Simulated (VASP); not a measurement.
Input of a VASP 6.6.1 run:

The input INCAR:

```
ALGO = Normal
EDIFF = 1E-6
ENCUT = 520
ISIF = 2
ISMEAR = -1
LASPH = T
LCHARG = T
LELF = T
LREAL = F
LVHAR = T
LWAVE = F
NBANDS = 17
NELM = 80
PREC = Accurate
SIGMA = 0.08
```

Contents of KPOINTS:

```
k-points
0
Gamma
  10 10 5
```

Contents of POSCAR:

```
Sr
1.0
    4.2238002163      0.0000000000      0.0000000000
   -2.1119001082      3.6579182878      0.0000000000
    0.0000000000      0.0000000000      7.0500000000
Sr
2
Direct
    0.3333333333      0.6666666667      0.2500000000
    0.6666666667      0.3333333333      0.7500000000
```

Potentials or basis: VASP PAW LDA potentials, release 64 (Sr_sv).

Run with:

```console
$ cat potpaw_LDA.64/Sr_sv/POTCAR > POTCAR
$ mpirun -np 1 vasp_std > vasp.out
```

Task: Estimate the pressure.

Result: -1.2 GPa.

Task: What does it give for the band gap on the k mesh?

Result: Zero (bands 10 and 11 overlap by 0.15 eV).

Stress tensor (GPa, compression positive):
```
-1.11  0.00  0.00
 0.00 -1.11  0.00
 0.00  0.00 -1.43
```

Caveat: the cell differs from its parent crystal (equal xx and yy strain of -2 %).

Timing: the LDA single point behind this (2 atoms in its input) took 2 min of wall time on one MPI rank of Intel Xeon 8481C. The host was shared, so the time is rough.
